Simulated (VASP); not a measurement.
# Ho3F2 (P-3m1) in VASP: a series of runs, part 2 of 2

VASP 6.6.1. The steps go on from the part before.

### 4 Relaxation of cell and atoms, PBE

File INCAR:

```
SYSTEM = Ho3F2
ALGO = Normal
EDIFF = 1E-7
EDIFFG = -0.04
ENCUT = 600
GGA = PE
GGA_COMPAT = .False.
IBRION = 2
ISIF = 3
ISMEAR = 0
LASPH = .True.
LCHARG = .False.
LMAXMIX = 6
LREAL = .False.
LWAVE = .False.
NELM = 200
NELMIN = 4
NSW = 90
PREC = Accurate
SIGMA = 0.1
```

File KPOINTS:

```
k-points
0
Gamma
  6 6 4
  0 0 0
```

File POSCAR:

```
Ho3F2
1.0
    4.4028118000      0.0000000000      0.0000000000
   -2.2014059000      3.8129468600      0.0000000000
    0.0000000000      0.0000000000      5.3159872700
Ho F
3 2
Direct
    0.0000000000      0.0000000000      0.0000000000
    0.3333333300      0.6666666700      0.6250000000
    0.6666666700      0.3333333300      0.3750000000
    0.3333333300      0.6666666700      0.1380000000
    0.6666666700      0.3333333300      0.8620000000
```

The run is started by

```bash
> cat potpaw_PBE.64/Ho_3/POTCAR potpaw_PBE.64/F/POTCAR > POTCAR
> mpirun -np 1 vasp_std > vasp.out
```

It took 39 min on 1 thread of AMD EPYC 7R13 (Zen 3), shared host; peak memory 0.25 GiB.

It converged, with:

* Free energy: -24.9888 eV
* Relaxed volume: 23.74 Å³/atom
* Relaxed cell: a = 5.654 Å, b = 5.654 Å, c = 4.288 Å, α = 90.00°, β = 90.00°, γ = 120.00°
* Space group after relaxing (to 0.1 Å): P6/mmm (No. 191)
* Energy gained by relaxing: 590.8 meV/atom
* Ionic steps: 45
* Pressure after relaxing: 0.0 GPa
* Largest force after relaxing: 0.032 eV/Å
* Band gap on the k mesh: zero (an odd number of electrons rules out a gap without spin polarisation)

Forces in eV/Å, atoms in the order of the input:
```
Ho   0.000  0.000  0.000
Ho   0.000  0.000  0.014
Ho   0.000  0.000 -0.014
F    0.000  0.000 -0.032
F    0.000  0.000  0.032
```

Stress tensor (GPa, compression positive):
```
 0.06  0.00  0.00
 0.00  0.06  0.00
 0.00  0.00 -0.24
```

The path:
| step | energy change (eV) | largest force (eV/Å) | pressure (GPa) | volume (Å³) |
| --- | --- | --- | --- | --- |
| 1 | 0.0000 | 0.9802 | 8.20 | 89.24 |
| 3 | -0.5926 | 0.8379 | -1.40 | 107.41 |
| 5 | -0.8512 | 0.8769 | -1.38 | 108.43 |
| 7 | -1.0709 | 0.7494 | -0.23 | 107.52 |
| 9 | -1.3657 | 1.6604 | 3.35 | 108.30 |
| 11 | -1.4625 | 2.8101 | 4.82 | 111.80 |
| 13 | -1.4555 | 5.4045 | 4.39 | 124.57 |
| 15 | -1.8761 | 2.8960 | 1.32 | 121.82 |
| 17 | -2.1789 | 1.3571 | -5.09 | 131.54 |
| 19 | -2.6548 | 0.9863 | -2.73 | 124.77 |
| 21 | -2.7155 | 0.8514 | -1.44 | 122.85 |
| 23 | -2.7439 | 0.5109 | -0.07 | 121.07 |
| 25 | -2.7708 | 0.3475 | -0.16 | 120.55 |
| 27 | -2.7812 | 0.5843 | -0.40 | 120.17 |
| 29 | -2.8199 | 0.3070 | 0.23 | 117.83 |
| 31 | -2.8371 | 0.3847 | 0.59 | 117.26 |
| 33 | -2.8598 | 0.6159 | 2.96 | 116.22 |
| 35 | -2.8854 | 0.4663 | 1.75 | 116.89 |
| 37 | -2.9316 | 0.2188 | 0.26 | 119.15 |
| 39 | -2.9413 | 0.0700 | -0.86 | 120.91 |
| 41 | -2.9511 | 0.0841 | -0.24 | 119.53 |
| 43 | -2.9525 | 0.1260 | 0.11 | 118.78 |
| 45 | -2.9540 | 0.0317 | -0.04 | 118.69 |

Final structure:
```
CELL_PARAMETERS angstrom
5.65371 0.00000 0.00000
-2.82685 4.89625 0.00000
0.00000 0.00000 4.28758
ATOMIC_POSITIONS crystal
Ho 0.00000 0.00000 0.00000
Ho 0.33333 0.66667 0.50334
Ho 0.66667 0.33333 0.49666
F 0.33333 0.66667 0.00363
F 0.66667 0.33333 0.99637
```

Levels at points of the mesh, in eV from the Fermi level:
```tsv
k point	band 17	band 18	band 19	band 20	band 21	band 22	band 23	band 24
(0.00, 0.00, 0.00)	-7.07	-4.43	0.14	0.14	0.71	0.81	0.81	1.17
(0.50, 0.00, 0.00)	-7.10	-2.46	-2.01	-1.21	0.02	0.17	1.05	1.07
(0.00, 0.00, 0.50)	-7.46	-2.98	-1.06	-0.81	-0.81	0.86	0.86	1.41
(0.50, 0.00, 0.50)	-7.41	-2.07	-0.75	-0.41	-0.21	-0.16	1.09	1.14
```

Caveat: the volume moved by over 15 % at a fixed basis, so the end points are rough; spin-orbit coupling is left out, which moves the levels of the heavy elements; the 4f electrons are frozen in the core, so they carry no moment and show no levels; an odd number of electrons without spin polarisation forces a metal; a magnetic or distorted state may lie lower; the run has no spin polarisation. Spin polarisation is off, so any magnetic state and its effect on volume and gap are missing.

### 5 Single point, PBE

This run uses another cell than the first one, of 22.60 Å³/atom.

File INCAR:

```
PREC = Accurate
ENCUT = 600
EDIFF = 1E-6
ISMEAR = 0
SIGMA = 0.1
LREAL = F
LASPH = T
NELM = 200
ALGO = Normal
ISIF = 2
LWAVE = F
LCHARG = F
GGA = PE
NBANDS = 28
GGA_COMPAT = F
LMAXMIX = 6
```

File KPOINTS:

```
Automatic mesh
0
Gamma
  12 12 4
```

File POSCAR:

```
Ho3F2
1.0
    3.7956726354      0.0000000000      0.0000000000
   -1.8978363177      3.2871489267      0.0000000000
    0.0000000000      0.0000000000      9.0582738243
Ho F
3 2
Direct
    0.0000000000      0.0000000000      0.0000000000
    0.3333333333      0.6666666667      0.6580719451
    0.6666666667      0.3333333333      0.3419280549
    0.3333333333      0.6666666667      0.9293107115
    0.6666666667      0.3333333333      0.0706892885
```

Potentials or basis: VASP PAW PBE potentials, release 64 (Ho_3, F), 4f in core.

The run is started by

```bash
> cat potpaw_PBE.64/Ho_3/POTCAR potpaw_PBE.64/F/POTCAR > POTCAR
> mpirun -np 1 vasp_std > vasp.out
```

OUTCAR:

```text
PREC = Accurate
   ENCUT = 600
   EDIFF = 1E-6
   ISMEAR = 0
   LREAL = F
   LASPH = T
   NELM = 200
   ISIF = 2
   GGA = PE

 ion  position               nearest neighbor table
   1  0.000  0.000  0.000-   4 2.28   5 2.28   4 2.28   5 2.28   5 2.28   4 2.28   2 3.79   3 3.79
                             2 3.79   3 3.79   2 3.79   3 3.79
   2  0.333  0.667  0.658-   4 2.46   3 3.61   3 3.61   3 3.61   1 3.79   1 3.79   1 3.79
   3  0.667  0.333  0.342-   5 2.46   2 3.61   2 3.61   2 3.61   1 3.79   1 3.79   1 3.79
   4  0.333  0.667  0.929-   1 2.28   1 2.28   1 2.28   2 2.46
   5  0.667  0.333  0.071-   1 2.28   1 2.28   1 2.28   3 2.46

  LATTYP: Found a hexagonal cell.
 ALAT       =     3.7956726354
 C/A-ratio  =     2.3864739387

  Lattice vectors:

 A1 = (   3.7956726354,   0.0000000000,   0.0000000000)
 A2 = (  -1.8978363177,   3.2871489267,   0.0000000000)
 A3 = (   0.0000000000,   0.0000000000,   9.0582738243)

Analysis of symmetry for initial positions (statically):
=====================================================================
 Subroutine PRICEL returns:
 Original cell was already a primitive cell.

 Routine SETGRP: Setting up the symmetry group for a
 hexagonal supercell.

 Subroutine GETGRP returns: Found 12 space group operations
 (whereof 12 operations were pure point group operations)
 out of a pool of 24 trial point group operations.

The static configuration has the point symmetry D_3d.

Analysis of symmetry for dynamics (positions and initial velocities):
=====================================================================
 Subroutine PRICEL returns:
 Original cell was already a primitive cell.

 Routine SETGRP: Setting up the symmetry group for a
 hexagonal supercell.

 Subroutine GETGRP returns: Found 12 space group operations
 (whereof 12 operations were pure point group operations)
 out of a pool of 24 trial point group operations.

[... 119 lines left out ...]
   EMIN   =  10.00;   EMAX   =-10.00  energy-range for DOS
   EFERMI =   0.00;   METHOD = LEGACY
   ISMEAR =     0;   SIGMA  =   0.10  broadening in eV -4-tet -1-fermi 0-gaus
   EFERMI_NEDOS =   21; number of points for ismear=-14 and -15
   IALGO  =     38    algorithm
   IMIX   =      4    mixing-type and parameters
     AMIX     =   0.40;   BMIX     =  1.00
     AMIX_MAG =   1.60;   BMIX_MAG =  1.00
  volume/ion in A,a.u.               =      22.60       152.54
  Fermi-wavevector in a.u.,A,eV,Ry     =   1.167575  2.206398 18.547901  1.363232
  Thomas-Fermi vector in A             =   2.304074
   LORBIT       =      0    0 simple, 1 ext, 2 COOP (PROOUT), +10 PAW based schemes
   GGA     = PE    functional components
   LHFCALC =     F    Hartree Fock is set to
   AEXX    =    0.0000 exact exchange contribution
   IVDW    =     0    specifies the selected vdW correction
   LEPSILON=     F    determine dielectric tensor
   LRPA    =     F    only Hartree local field effects (RPA)
 non-spin polarized calculation
 Gauss-broadening in eV      SIGMA  =   0.10
  energy-cutoff  :      600.00
  volume of cell :      113.02
 maximum number of plane-waves:      3816
   NGX = 15   NGY = 15   NGZ = 37

 number of electron      41.0000016 magnetization

 Free energy of the ion-electron system (eV)
  ---------------------------------------------------
  ext. energy  EPLUGINS =         0.00000000
  ---------------------------------------------------
  free energy    TOTEN  =       -27.15786636 eV

  energy without entropy =      -27.14021887  energy(sigma->0) =      -27.14904261

 E-fermi :   3.6188     XC(G=0):  -9.7961

 val. band max:        3.6121874605   @ k =   0.2500   0.1667   0.5000
 cond. band min:       3.6193461926   @ k =   0.2500   0.2500   0.5000
 fundamental gap:      0.0071587321
 Fermi energy:         3.6187500879

 k-point     1 :       0.0000    0.0000    0.0000
  band No.  band energies     occupation
      1     -24.1269      2.00000
      2     -23.7791      2.00000
      3     -22.0760      2.00000
      4     -22.0760      2.00000
      5     -21.3571      2.00000
      6     -21.0215      2.00000
[... 733 lines left out ...]
     27       5.8824      0.00000
     28       6.2815      0.00000

 [... further k-points ...]
[... 5 lines left out ...]
  --------------------------------------------------------------------------------------
  -------------------------------------------------------------------------------------
  Total        0.4664976      0.4664976      0.1503499     -0.0000000     -0.0000000      0.0000000
  in kB        6.6131205      6.6131205      2.1313770     -0.0000000     -0.0000000      0.0000000
  external PRESSURE =       5.1192060 kB  Pullay stress =       0.0000000 kB

 VOLUME and BASIS-vectors are now :
 -----------------------------------------------------------------------------
  energy-cutoff  :      600.00
  volume of cell :      113.02
      direct lattice vectors                 reciprocal lattice vectors
     3.795672635  0.000000000  0.000000000     0.263457915  0.152107498  0.000000000
    -1.897836318  3.287148927  0.000000000     0.000000000  0.304214997  0.000000000
     0.000000000  0.000000000  9.058273824     0.000000000  0.000000000  0.110396309

 POSITION                                       TOTAL-FORCE (eV/Angst)
 -----------------------------------------------------------------------------------
      0.00000      0.00000      0.00000         0.000000      0.000000      0.000000
     -0.00000      2.19143      5.96100         0.000000     -0.000000      0.006487
      1.89784      1.09572      3.09728         0.000000      0.000000     -0.006487
     -0.00000      2.19143      8.41795         0.000000      0.000000     -0.043134
      1.89784      1.09572      0.64032        -0.000000      0.000000      0.043134
 -----------------------------------------------------------------------------------
    total drift:                               -0.000000      0.000000     -0.000000

  FREE ENERGIE OF THE ION-ELECTRON SYSTEM (eV)
  ---------------------------------------------------
  free  energy   TOTEN  =       -27.1578663554 eV

  energy  without entropy=      -27.1402188667  energy(sigma->0) =      -27.14904261
```

OSZICAR:

```text
N       E                     dE             d eps       ncg     rms          rms(c)
DAV:   1     0.546171733825E+03    0.54617E+03   -0.17857E+04  4200   0.154E+03
DAV:   2     0.717492095342E+02   -0.47442E+03   -0.46304E+03  5796   0.692E+02
DAV:   3    -0.216705681069E+02   -0.93420E+02   -0.90740E+02  6792   0.233E+02
DAV:   4    -0.281768296883E+02   -0.65063E+01   -0.64158E+01  6408   0.594E+01
DAV:   5    -0.283912048112E+02   -0.21438E+00   -0.21324E+00  6592   0.149E+01    0.327E+01
DAV:   6    -0.271074059169E+02    0.12838E+01   -0.63713E+00  6208   0.169E+01    0.208E+01
DAV:   7    -0.271547673104E+02   -0.47361E-01   -0.62941E-01  6488   0.649E+00    0.519E+00
DAV:   8    -0.271590582155E+02   -0.42909E-02   -0.66572E-02  6600   0.207E+00    0.422E-01
DAV:   9    -0.271580102300E+02    0.10480E-02   -0.10427E-02  6544   0.613E-01    0.196E-01
DAV:  10    -0.271578291690E+02    0.18106E-03   -0.12546E-03  6560   0.285E-01    0.610E-02
DAV:  11    -0.271578646019E+02   -0.35433E-04   -0.20068E-04  6624   0.118E-01    0.233E-02
DAV:  12    -0.271578664855E+02   -0.18835E-05   -0.30634E-05  6616   0.441E-02    0.852E-03
DAV:  13    -0.271578663554E+02    0.13002E-06   -0.31422E-06  4080   0.145E-02
   1 F= -.27157866E+02 E0= -.27149043E+02  d E =-.176475E-01
```

stdout:

```text
POSCAR found type information on POSCAR HoF
 POSCAR found :  2 types and       5 ions
 scaLAPACK will be used
 LDA part: xc-table for (Slater+PW92), standard interpolation
 POSCAR, INCAR and KPOINTS ok, starting setup
 FFT: planning ... GRIDC
 FFT: planning ... GRID_SOFT
 FFT: planning ... GRID
 WAVECAR not read
 entering main loop
```

It took 3.9 min on 1 thread of AMD EPYC 7R13 (Zen 3), shared host; peak memory 0.36 GiB.

What came out:

```yaml
Free_energy: -27.1579 eV
Pressure: 0.5 GPa
Largest_force: 0.043 eV/Å
Band_gap_on_the_k_mesh: zero (an odd number of electrons rules out a gap without spin polarisation)
```

Forces on the atoms (eV/Å):
```
Ho   0.000  0.000  0.000
Ho   0.000  0.000  0.006
Ho   0.000  0.000 -0.006
F    0.000  0.000 -0.043
F    0.000  0.000  0.043
```

Caveat: spin-orbit coupling is left out, which moves the levels of the heavy elements; the 4f electrons are frozen in the core, so they carry no moment and show no levels; an odd number of electrons without spin polarisation forces a metal; a magnetic or distorted state may lie lower; the run has no spin polarisation.

### 6 Single point, PBE

This run uses another cell than the first one, of 22.60 Å³/atom.

File INCAR:

```
SYSTEM = Ho3F2
PREC = Accurate
ENCUT = 600
EDIFF = 1E-6
ISMEAR = 0
SIGMA = 0.1
LREAL = .False.
LASPH = .True.
NELM = 200
ALGO = Normal
ISIF = 2
LWAVE = .False.
LCHARG = .True.
GGA = PE
LELF = .True.
LVHAR = .True.
NBANDS = 28
GGA_COMPAT = .False.
LMAXMIX = 6
```

File KPOINTS:

```
Automatic mesh
0
Gamma
  12 12 4
  0 0 0
```

POSCAR is that of step 5.

Potentials or basis: VASP PAW PBE potentials, release 64 (Ho_3, F), 4f in core.

The run is started by

```bash
> cat potpaw_PBE.64/Ho_3/POTCAR potpaw_PBE.64/F/POTCAR > POTCAR
> mpirun -np 1 vasp_std > vasp.out
```

Wall time 4.2 min (1 thread of AMD EPYC 7R13 (Zen 3), shared host); peak memory 0.36 GiB.

The run converged. Its results:

| Property | Result |
| --- | --- |
| Free energy | -27.1579 eV |
| Pressure | 0.5 GPa |
| Largest force | 0.043 eV/Å |
| Band gap on the k mesh | zero (an odd number of electrons rules out a gap without spin polarisation) |

Forces in eV/Å, atoms in the order of the input:
```
Ho   0.000  0.000  0.000
Ho   0.000  0.000  0.006
Ho   0.000  0.000 -0.006
F    0.000  0.000 -0.043
F    0.000  0.000  0.043
```

Stress tensor (GPa, compression positive):
```
0.66 0.00 0.00
0.00 0.66 0.00
0.00 0.00 0.21
```

Levels at points of the mesh, in eV from the Fermi level:
| k point | band 19 | band 20 | band 21 | band 22 | band 23 | band 24 |
| --- | --- | --- | --- | --- | --- | --- |
| (0.00, 0.00, 0.00) | -2.63 | -0.52 | 1.27 | 1.27 | 1.70 | 1.70 |
| (0.50, 0.00, 0.00) | -1.34 | -1.08 | -0.16 | 0.36 | 1.51 | 1.59 |
| (0.00, 0.00, 0.50) | -3.22 | 0.29 | 0.88 | 1.30 | 1.30 | 1.84 |
| (0.50, 0.00, 0.50) | -1.24 | -0.76 | -0.34 | 0.56 | 0.87 | 1.48 |

Caveat: spin-orbit coupling is left out, which moves the levels of the heavy elements; the 4f electrons are frozen in the core, so they carry no moment and show no levels; an odd number of electrons without spin polarisation forces a metal; a magnetic or distorted state may lie lower; the run has no spin polarisation. Spin polarisation is off, so any magnetic state and its effect on volume and gap are missing.

### 7 The runs side by side

| task | cell | k mesh | gap on the mesh (eV) | pressure (GPa) | largest force (eV/Å) |
| --- | --- | --- | --- | --- | --- |
| single point | a = 4.403, b = 4.403, c = 5.316 Å, angles 90.0, 90.0, 120.0°, 5 atoms, atomic positions A | 6 × 6 × 4 | none | 8.2 | 0.98 |
| single point | a = 3.794, b = 3.794, c = 9.047 Å, angles 90.0, 90.0, 120.0°, 5 atoms, atomic positions B | 6 × 6 × 4 | none | 0.7 | 0.04 |
| relaxation of cell and atoms | relaxed from a = 4.403, b = 4.403, c = 5.316 Å, angles 90.0, 90.0, 120.0°, 5 atoms, atomic positions A | 6 × 6 × 4 | none | 0.0 | 0.03 |
| single point | a = 3.796, b = 3.796, c = 9.058 Å, angles 90.0, 90.0, 120.0°, 5 atoms, atomic positions C | 12 × 12 × 4 | none | 0.5 | 0.04 |

Alike in all rows: level PBE; potentials or basis VASP PAW PBE potentials, release 64 (Ho_3, F), 4f in core; no spin polarisation; cutoff (eV) 600; smearing gaussian 0.1 eV.

Caveats: spin-orbit coupling is left out, which moves the levels of the heavy elements; the 4f electrons are frozen in the core, so they carry no moment and show no levels; an odd number of electrons without spin polarisation forces a metal; a magnetic or distorted state may lie lower; the run has no spin polarisation; the stress differs along the axes, from 4 to 10 GPa (at least some runs); the volume moved by over 15 % at a fixed basis, so the end points are rough (at least some runs).

Total energies depend on the potentials used, so only differences within one code and one set of settings carry meaning.

The gap in the log of VASP goes by the Fermi energy; the results here count the filled bands.